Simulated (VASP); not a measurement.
Y, 1 atom in the cell. Symmetry: Fm-3m, No. 225, cubic system. Conventional cell: a = 5.218 Å, b = 5.218 Å, c = 5.218 Å, α = 90.00°, β = 90.00°, γ = 90.00°. Y (site symmetry m-3m) has 12 Y at 3.69 Å within 4.8 Å. This isn't the form of Y at room conditions, which is hcp. This cell differs from its parent crystal: strain +0.050 along x and y, +0.050 along z.

- Program: VASP 6.6.1
- Task: single point
- Functional: PBEsol
- Potentials or basis: VASP PAW PBE potentials, release 64 (Y_sv)
- Cutoff: 520 eV
- k mesh: 16 × 16 × 16
- Occupations: gaussian, width 0.15 eV
- Spin: no spin polarisation
- Dipole correction: no
- Further INCAR settings: ALGO = Normal; EDIFF = 1e-06; NBANDS = 12

Potentials or basis: VASP PAW PBE potentials, release 64 (Y_sv).

Command:

```console
$ cat potpaw_PBE.64/Y_sv/POTCAR > POTCAR
$ mpirun -np 1 vasp_std > vasp.out
```

Hardware: 1 thread of Intel Xeon 8259CL (shared host).

Estimate the wall time of this run.

Wall time 110 s on 1 thread of Intel Xeon 8259CL, with other jobs on the host, peak memory 0.22 GiB. Counts: scf iterations 12, k points 145.
